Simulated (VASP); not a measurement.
# Al4Ru: single point with r2SCAN

Crystal: Al4Ru.

```
Ru Al
1.0
     5.12878    0.00000    0.00000
     2.56439   -8.65818    0.00000
     0.91371    0.00000   -4.99953
Ru Al
3 12
Direct
  0.28855 0.27350 0.19110
  0.56205 0.72650 0.19110
  0.77280 0.00000 0.85050
  0.26550 0.00000 0.00480
  0.61770 0.00000 0.36470
  0.81490 0.23660 0.07710
  0.05150 0.76340 0.07710
  0.45260 0.24540 0.67570
  0.69800 0.75460 0.67570
  0.02360 0.15300 0.54420
  0.17660 0.84700 0.54420
  0.83790 0.46720 0.43790
  0.30510 0.53280 0.43790
  0.99290 0.49240 0.92400
  0.48530 0.50760 0.92400
```

* Program: VASP 6.6.1
* Task: single point
* Functional: r2SCAN
* Potentials or basis: VASP PAW PBE potentials, release 64 (Ru_pv, Al)
* Cutoff: 520 eV
* k mesh: 4 × 4 × 4
* Occupations: fermi-dirac, width 0.0388 eV
* Spin: no spin polarisation

| Property | Result |
| --- | --- |
| Pressure | 1.0 GPa |
| Largest force | 0.587 eV/Å |
| Band gap on the k mesh | zero (bands 39 and 40 overlap by 0.58 eV) |

Forces on the atoms (eV/Å):
```
Ru  -0.086 -0.581  0.005
Ru  -0.086  0.581  0.005
Ru   0.148  0.000 -0.170
Al   0.147  0.000  0.034
Al  -0.097  0.000  0.033
Al  -0.041 -0.429 -0.197
Al  -0.041  0.429 -0.197
Al   0.102 -0.464  0.159
Al   0.102  0.464  0.159
Al  -0.044 -0.037  0.166
Al  -0.044  0.037  0.166
Al  -0.046  0.141 -0.434
Al  -0.046 -0.141 -0.434
Al   0.016 -0.141  0.353
Al   0.016  0.141  0.353
```

Stress tensor (GPa, compression positive):
```
 1.40  0.00 -0.02
 0.00  1.25  0.00
-0.02  0.00  0.25
```

Levels at points of the mesh, in eV from the Fermi level:
| k point | band 36 | band 37 | band 38 | band 39 | band 40 | band 41 | band 42 | band 43 |
| --- | --- | --- | --- | --- | --- | --- | --- | --- |
| (0.00, 0.00, 0.00) | -1.72 | -1.60 | -1.06 | -0.51 | -0.03 | 0.25 | 0.51 | 0.99 |
| (0.50, 0.00, 0.00) | -1.66 | -0.71 | -0.59 | -0.03 | 0.08 | 0.73 | 0.93 | 1.31 |
| (0.00, 0.50, 0.00) | -2.06 | -1.54 | -0.50 | -0.18 | -0.13 | 0.01 | 0.75 | 0.95 |
| (0.00, 0.00, 0.50) | -1.50 | -1.33 | -0.55 | -0.13 | 0.28 | 0.59 | 0.72 | 0.85 |
| (0.50, 0.00, 0.50) | -1.80 | -0.92 | -0.37 | 0.06 | 0.81 | 1.44 | 1.89 | 2.22 |
| (0.00, 0.50, 0.50) | -1.54 | -1.14 | -0.28 | -0.27 | 0.06 | 0.56 | 1.31 | 1.67 |

Wall time 37 min on 1 thread of AMD EPYC 7R13 (shared host), peak memory 0.45 GiB.

Caveat: the PAW data sets were made with another functional, which shifts forces and pressure a little.
